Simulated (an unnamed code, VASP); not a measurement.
## ZrO2 in VASP and in the unnamed code

```
Zr O
1.0
     0.00000    2.53211    2.53211
     2.53211    0.00000    2.53211
     2.53211    2.53211    0.00000
Zr O
1 2
Cartesian
  0.0176 0.0000 0.0000
  1.2159 1.2661 1.1401
  3.7480 3.7982 3.9242
```

Change from the starting cell: mode 4 frozen in at -0.050 Å and mode 9 at -0.126 Å (largest displacements).

Alike in both runs: task single point; functional PBEsol; k mesh 8 × 8 × 8; occupations gaussian, width 0.05 eV; no spin polarisation.

```csv
,VASP,unnamed code
version,VASP 6.6.1,unnamed code
potentials or method,"VASP PAW PBE potentials, release 64 (Zr_sv, O), cutoff 600 eV","scalar-relativistic, plane waves, PAW"
valence electrons in the cell,24,24
```

The unnamed code gave:

```
gap on the k mesh at the Fermi level (eV)                     : 3.14
least direct gap on the mesh (eV)                             : 3.41
pressure (GPa)                                                : 4.1
traceless stress, the component that is largest in VASP (GPa) : 9.38
rms of the force components (eV/Å)                            : 1.222
```

Task: What did VASP give for the same quantities?

Result: gap on the k mesh at the Fermi level (eV): 3.13; least direct gap on the mesh (eV): 3.40; pressure (GPa): 4.4; traceless stress, the component that is largest in VASP (GPa): 9.64; rms of the force components (eV/Å): 1.230.

VASP's potentials were made for PBE, not for PBEsol, and the unnamed code warns of the same on its side. Atom by atom the forces differ by 0.012 eV/Å (rms over components).

Run times:

- unnamed code: 16 s of wall time on 1 thread of an Arm Neoverse N1, started by `dft run input.yaml --threads 1 --pin off --max-ram 2048MiB --backend cpu --events-out ev --progress --plain --runs-dir out`.

Each run was timed once on a host shared with other jobs, which can slow it. A time includes anything else that the run computed. The unnamed code was a development build. These times show the scale of the cost.
